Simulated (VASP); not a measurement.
Wanted: the native input for a VASP 6.6.1 run.

* Task: single point
* Functional: PBE
* Potentials or basis: VASP PAW PBE potentials, release 64 (Se, O)
* Cutoff: 600 eV
* k mesh: 9 × 9 × 5
* Occupations: fermi-dirac, width 0.1 eV
* Spin: no spin polarisation
* Dipole correction: no
* Further INCAR settings: ALGO = Normal; EDIFF = 1e-06; NBANDS = 27

The structure of Se2O lies in POSCAR:

```
Se2O
1.0
    3.6677190000      0.0000000000      0.0000000000
    0.0000000000      3.6677190000      0.0000000000
    0.0000000000      0.0000000000      7.4939320000
Se O
4 2
Direct
    0.0000000000      0.0000000000      0.0000000000
    0.5000000000      0.5000000000      0.0000000000
    0.5000000000      0.0000000000      0.6300000000
    0.0000000000      0.5000000000      0.3700000000
    0.5000000000      0.0000000000      0.2700000000
    0.0000000000      0.5000000000      0.7300000000
```

The input as run:

INCAR

```
ALGO = Normal ; EDIFF = 1E-6
ENCUT = 600 ; GGA = PE
GGA_COMPAT = F ; ISIF = 2
ISMEAR = -1 ; LASPH = T
LCHARG = T ; LELF = T
LREAL = F ; LVHAR = T
LWAVE = F ; NBANDS = 27
NELM = 120 ; PREC = Accurate
SIGMA = 0.1
```

KPOINTS

```
k-points
0
Gamma
  9 9 5
```

Potentials or basis: VASP PAW PBE potentials, release 64 (Se, O).

Launch:

```sh
$ cat potpaw_PBE.64/Se/POTCAR potpaw_PBE.64/O/POTCAR > POTCAR
$ mpirun -np 1 vasp_std > vasp.out
```

It gave:

* Pressure: -2.5 GPa
* Largest force: 0.635 eV/Å
* Band gap on the k mesh: zero (bands 18 and 19 overlap by 0.82 eV)

Wall time 3.2 min on 1 thread of Intel(R) Xeon(R) Processor (Emerald Rapids) (shared host), peak memory 0.29 GiB.
